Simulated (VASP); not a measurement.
# Ti3Cd (Pm-3m) in VASP: relaxation of cell and atoms with LDA

Aim: the relaxation of cell and atoms of Ti3Cd with LDA.

All numbers are computed with VASP 6.6.1; they aren't measurements. Logs are shortened: lines on timing, memory, paths and dates and some standing lists are left out, and cuts for length are marked.

## 1. The cell of the first run

The structure is cubic, space group Pm-3m (No. 221). Conventional cell: a = 4.150 Å, b = 4.150 Å, c = 4.150 Å, α = 90.00°, β = 90.00°, γ = 90.00°. Cd (site symmetry m-3m) has 12 Ti at 2.93 Å within 3.9 Å. Ti (site symmetry 4/mmm) has 4 Cd at 2.93 Å and 8 Ti at 2.93 Å within 3.9 Å.

## 2. Relaxation of cell and atoms, LDA

Input file INCAR:

```
SYSTEM = Ti3Cd
PREC = Accurate
ENCUT = 500
EDIFF = 1E-7
ISMEAR = -1
SIGMA = 0.1
LREAL = .False.
LASPH = .True.
NELM = 120
ALGO = Normal
ISIF = 3
LWAVE = .False.
LCHARG = .False.
GGA = CA
IBRION = 2
NSW = 80
EDIFFG = -0.03
GGA_COMPAT = .False.
NELMIN = 4
```

Input file KPOINTS:

```
Automatic mesh
0
Gamma
  6 6 6
  0 0 0
```

Input file POSCAR:

```
Ti3Cd
1.0
    4.1500000000      0.0000000000      0.0000000000
    0.0000000000      4.1500000000      0.0000000000
    0.0000000000      0.0000000000      4.1500000000
Cd Ti
1 3
Direct
    0.0000000000      0.0000000000      0.0000000000
    0.0000000000      0.5000000000      0.5000000000
    0.5000000000      0.0000000000      0.5000000000
    0.5000000000      0.5000000000      0.0000000000
```

Potentials or basis: VASP PAW LDA potentials, release 64 (Cd, Ti_sv).

The run is started by

```console
$ cat potpaw_LDA.64/Cd/POTCAR potpaw_LDA.64/Ti_sv/POTCAR > POTCAR
$ mpirun -np 1 vasp_std > vasp.out
```

OUTCAR:

```text
SYSTEM = Ti3Cd
   PREC = Accurate
   ENCUT = 500
   EDIFF = 1E-7
   ISMEAR = -1
   LREAL = .False.
   LASPH = .True.
   NELM = 120
   ISIF = 3
   GGA = CA
   IBRION = 2
   NSW = 80
   EDIFFG = -0.03
   NELMIN = 4

 ion  position               nearest neighbor table
   1  0.000  0.000  0.000-   2 2.93   3 2.93   4 2.93   2 2.93   3 2.93   2 2.93   4 2.93   2 2.93
                             3 2.93   4 2.93   3 2.93   4 2.93
   2  0.000  0.500  0.500-   1 2.93   1 2.93   1 2.93   1 2.93
   3  0.500  0.000  0.500-   1 2.93   1 2.93   1 2.93   1 2.93
   4  0.500  0.500  0.000-   1 2.93   1 2.93   1 2.93   1 2.93

  LATTYP: Found a simple cubic cell.
 ALAT       =     4.1500000000

  Lattice vectors:

 A1 = (   4.1500000000,   0.0000000000,   0.0000000000)
 A2 = (   0.0000000000,   4.1500000000,   0.0000000000)
 A3 = (   0.0000000000,   0.0000000000,   4.1500000000)

Analysis of symmetry for initial positions (statically):
=====================================================================
 Subroutine PRICEL returns:
 Original cell was already a primitive cell.

 Routine SETGRP: Setting up the symmetry group for a
 simple cubic supercell.

 Subroutine GETGRP returns: Found 48 space group operations
 (whereof 48 operations were pure point group operations)
 out of a pool of 48 trial point group operations.

The static configuration has the point symmetry O_h .

Analysis of symmetry for dynamics (positions and initial velocities):
=====================================================================
 Subroutine PRICEL returns:
 Original cell was already a primitive cell.

 Routine SETGRP: Setting up the symmetry group for a
 simple cubic supercell.

 Subroutine GETGRP returns: Found 48 space group operations
 (whereof 48 operations were pure point group operations)
 out of a pool of 48 trial point group operations.

The dynamic configuration has the point symmetry O_h .

 Subroutine INISYM returns: Found 48 space group operations
 (whereof 48 operations are pure point group operations),
 and found     1 'primitive' translations

----------------------------------------------------------------------------------------

                                     Primitive cell

  volume of cell :      71.4734

  direct lattice vectors                    reciprocal lattice vectors
     4.150000000  0.000000000  0.000000000     0.240963855  0.000000000  0.000000000
     0.000000000  4.150000000  0.000000000     0.000000000  0.240963855  0.000000000
     0.000000000  0.000000000  4.150000000     0.000000000  0.000000000  0.240963855

[... 72 lines left out ...]
 SYSTEM =  Ti3Cd
   PREC   = accura    normal or accurate (medium, high low for compatibility)
   ISTART =      0    job   : 0-new  1-cont  2-samecut
   ICHARG =      2    charge: 1-file 2-atom 10-const
   ISPIN  =      1    spin polarized calculation?
   LNONCOLLINEAR =      F non collinear calculations
   LSORBIT =      F    spin-orbit coupling
   LASPH  =      T    aspherical Exc in radial PAW
   ENCUT  =  500.0 eV  36.75 Ry    6.06 a.u.   7.57  7.57  7.57*2*pi/ulx,y,z
   NELM   =    120;   NELMIN=  4; NELMDL= -5     # of ELM steps
   EDIFF  = 0.1E-06   stopping-criterion for ELM
   LREAL  =      F    real-space projection
   EDIFFG = -.3E-01   stopping-criterion for IOM
   NSW    =     80    number of steps for IOM
   IBRION =      2    ionic relax: 0-MD 1-quasi-New 2-CG
   NFREE  =      1    steps in history (QN), initial steepest desc. (CG)
   ISIF   =      3    stress and relaxation
   ISYM   =      2    0-nonsym 1-usesym 2-fastsym
   POTIM  = 0.5000    time-step for ionic-motion
   TEBEG  =    0.0;   TEEND  =   0.0 temperature during run
   PSTRESS=    0.0 pullay stress
   NELECT =      48.0000    total number of electrons
   NUPDOWN=      -1.0000    fix difference up-down
   EMIN   =  10.00;   EMAX   =-10.00  energy-range for DOS
   EFERMI =   0.00;   METHOD = LEGACY
   ISMEAR =    -1;   SIGMA  =   0.10  broadening in eV -4-tet -1-fermi 0-gaus
   EFERMI_NEDOS =   21; number of points for ismear=-14 and -15
   IALGO  =     38    algorithm
   IMIX   =      4    mixing-type and parameters
     AMIX     =   0.40;   BMIX     =  1.00
     AMIX_MAG =   1.60;   BMIX_MAG =  1.00
  volume/ion in A,a.u.               =      17.87       120.58
  Fermi-wavevector in a.u.,A,eV,Ry     =   1.433641  2.709189 27.964424  2.055327
  Thomas-Fermi vector in A             =   2.553137
   LORBIT       =      0    0 simple, 1 ext, 2 COOP (PROOUT), +10 PAW based schemes
   GGA     = CA    functional components
   LHFCALC =     F    Hartree Fock is set to
   AEXX    =    0.0000 exact exchange contribution
   IVDW    =     0    specifies the selected vdW correction
   LEPSILON=     F    determine dielectric tensor
   LRPA    =     F    only Hartree local field effects (RPA)
 conjugate gradient relaxation of ions
 non-spin polarized calculation
  energy-cutoff  :      500.00
  volume of cell :       71.47
 maximum number of plane-waves:      1856
   NGX = 15   NGY = 15   NGZ = 15

--------------------------------------- Ionic step        1  -------------------------------------------

 number of electron      48.0000014 magnetization

 Free energy of the ion-electron system (eV)
  ---------------------------------------------------
  ext. energy  EPLUGINS =         0.00000000
  ---------------------------------------------------
  free energy    TOTEN  =       -27.16445852 eV

  energy without entropy =      -26.98857871  energy(sigma->0) =      -27.07651861

------------------------ aborting loop because EDIFF is reached ----------------------------------------

  FORCE on cell =-STRESS in cart. coord.  units (eV):
  Direction    XX          YY          ZZ          XY          YZ          ZX
  --------------------------------------------------------------------------------------
  -------------------------------------------------------------------------------------
  Total       -3.6505484     -3.6505484     -3.6505484      0.0000000      0.0000000     -0.0000000
  in kB      -81.8322333    -81.8322333    -81.8322333      0.0000000      0.0000000     -0.0000000
  external PRESSURE =     -81.8322333 kB  Pullay stress =       0.0000000 kB
[... 63 lines left out ...]
--------------------------------------- Ionic step        3  -------------------------------------------

 number of electron      47.9999991 magnetization

 Free energy of the ion-electron system (eV)
  ---------------------------------------------------
  ext. energy  EPLUGINS =         0.00000000
  ---------------------------------------------------
  free energy    TOTEN  =       -27.30837067 eV

  energy without entropy =      -27.15018356  energy(sigma->0) =      -27.22927712

 E-fermi :   7.3446     XC(G=0): -12.2254

 val. band max:        7.3304147707   @ k =   0.5000   0.3333   0.0000
 cond. band min:       7.3467928531   @ k =   0.5000   0.3333   0.1667
 fundamental gap:      0.0163780824
 Fermi energy:         7.3446041154

 k-point     1 :       0.0000    0.0000    0.0000
  band No.  band energies     occupation
      1     -48.5746      2.00000
      2     -48.4185      2.00000
      3     -48.4185      2.00000
      4     -25.4105      2.00000
      5     -25.4105      2.00000
      6     -25.4105      2.00000
[... 640 lines left out ...]
  FREE ENERGIE OF THE ION-ELECTRON SYSTEM (eV)
  ---------------------------------------------------
  free  energy   TOTEN  =       -27.3083706725 eV

  energy  without entropy=      -27.1501835603  energy(sigma->0) =      -27.22927712

 reached required accuracy - stopping structural energy minimisation
```

Wall time 2 min (1 thread of Intel Xeon 8481C, shared host); peak memory 0.17 GiB.

Results:

| Item | Value |
| --- | --- |
| Free energy | -27.3084 eV |
| Relaxed volume | 16.56 Å³/atom |
| Relaxed cell | a = 4.046 Å, b = 4.046 Å, c = 4.046 Å, α = 90.00°, β = 90.00°, γ = 90.00° |
| Space group after relaxing (to 0.1 Å) | Pm-3m (No. 221) |
| Energy gained by relaxing | 36.0 meV/atom |
| Ionic steps | 3 |
| Pressure after relaxing | -0.1 GPa |
| Band gap on the k mesh | zero (bands 24 and 25 overlap by 0.55 eV) |

The path:
```csv
step,energy change (eV),largest force (eV/Å),pressure (GPa),volume (Å³)
1,0.0000,0.0000,-8.18,71.47
2,-0.0533,0.0000,8.15,62.44
3,-0.1439,0.0000,-0.06,66.22
```

Final structure:
```yaml
crystal:
  lattice:
    - [4.04575, 0.00000, 0.00000]
    - [0.00000, 4.04575, 0.00000]
    - [0.00000, 0.00000, 4.04575]
  atoms:
    - { symbol: Cd, position: [0.00000, 0.00000, 0.00000] }
    - { symbol: Ti, position: [0.00000, 0.50000, 0.50000] }
    - { symbol: Ti, position: [0.50000, 0.00000, 0.50000] }
    - { symbol: Ti, position: [0.50000, 0.50000, 0.00000] }
```
